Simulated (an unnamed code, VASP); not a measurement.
## Ti2O in VASP and in the unnamed code

```
CELL_PARAMETERS angstrom
2.85006 0.00000 0.00000
-1.42503 2.46823 0.00000
0.00000 0.00000 4.49764
ATOMIC_POSITIONS crystal
Ti 0.66667 0.33333 0.27076
Ti 0.33333 0.66667 0.72924
O 0.00000 0.00000 0.00000
```

Change from the starting cell: strain -0.040 along x and y, -0.080 along z, atoms carried along.

Alike in both runs: task single point; functional r2SCAN; k mesh 18 × 18 × 10; occupations gaussian, width 0.15 eV; no spin polarisation; Hubbard terms Ti d U = 4.0 eV.

|  | VASP | unnamed code |
| --- | --- | --- |
| version | VASP 6.6.1 | unnamed code |
| potentials or method | VASP PAW PBE potentials, release 64 (Ti_sv, O) | scalar-relativistic, plane waves, PAW |
| plane-wave cutoff (eV) | 660 | 500 |
| valence electrons in the cell | 30 | 30 |

|  | VASP | unnamed code | unnamed code less VASP |
| --- | --- | --- | --- |
| gap on the k mesh at the Fermi level (eV) | none | none | - |
| pressure (GPa) | 52.8 | 43.2 | -9.67 |
| traceless stress, the component that is largest in VASP (GPa) | 10.94 | 10.00 | -0.947 |
| rms of the force components (eV/Å) | 0.029 | 0.013 | -0.0156 |

VASP's potentials were made for PBE, not for r2SCAN. The programs project onto different local orbitals, so the same U acts differently, and such runs can settle in different states. Atom by atom the forces differ by 0.042 eV/Å (rms over components). A gap of «none» marks a metal or a gap that the smearing closes. The pressures are high and differ by over a tenth, so treat them with care. The unnamed code's warnings: filled band counts differ across k points.

Run times:

|  | VASP | unnamed code |
| --- | --- | --- |
| wall time | not given | 10 s |
| run on | 1 core | 2 threads |
| processor | virtual AMD Turin | Intel Xeon 6975P-C (Granite Rapids) |
| launch command | `mpirun -np 1 vasp_std > vasp.out` | `dft run input.yaml --threads 2 --pin off --max-ram 5120MiB --backend cpu --events-out ev --progress --plain --runs-dir out` |

Each time is that of a single run on a host shared with other jobs, which can slow it. A run may also have computed things that aren't shown. The unnamed code was a development build. These times show the scale of the cost.
